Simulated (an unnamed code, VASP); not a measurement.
# Two plane-wave programs on CaSe

```
Ca Se
1.0
     0.00000    2.95600    2.95600
     2.95600    0.00000    2.95600
     2.95600    2.95600    0.00000
Ca Se
1 1
Direct
  0.50000 0.50000 0.50000
  0.00000 0.00000 0.00000
```

Alike in both runs: task single point; functional PBE-based global hybrid with a share of 0.05 of exact exchange; k mesh 4 × 4 × 4; occupations gaussian, width 0.05 eV; no spin polarisation.

|  | VASP | unnamed code |
| --- | --- | --- |
| version | VASP 6.6.1 | unnamed code |
| potentials or method | VASP PAW PBE potentials, release 64 (Ca_sv, Se) | scalar-relativistic, plane waves, PAW |
| plane-wave cutoff (eV) | 520 | 420 |
| valence electrons in the cell | 16 | 26 |

VASP gave:

| Item | Value |
| --- | --- |
| gap on the k mesh at the Fermi level (eV) | 2.34 |
| least direct gap on the mesh (eV) | 3.30 |
| pressure (GPa) | 1.3 |

Estimate the unnamed code's values.

gap on the k mesh at the Fermi level (eV): 2.34; least direct gap on the mesh (eV): 3.30; pressure (GPa): 1.2.

VASP's potentials were made for PBE, not for PBE-based global hybrid. VASP's potentials hold 16 valence electrons a cell and the unnamed code's 26, so a difference there can come from the potentials and not from the codes. The unnamed code's warnings: stress exchange threshold loose, stress scf threshold loose.

The k mesh is coarse, so the values compare programs but aren't converged.

Cost of the runs:

|  | VASP | unnamed code |
| --- | --- | --- |
| wall time | not given | 4.1 s |
| run on | 1 core | 4 threads |
| processor | Intel Xeon Platinum 8259CL (Skylake/Cascade Lake) | Arm Neoverse V2 |
| launch command | `mpirun -np 1 vasp_std > vasp.out` | `dft run input.yaml --threads 4 --pin off --max-ram 8192MiB --backend cpu --events-out ev --progress --plain --runs-dir out` |

Each time is that of a single run on a shared host, so it is rough. A time includes anything else that the run computed. The unnamed code was a development build.
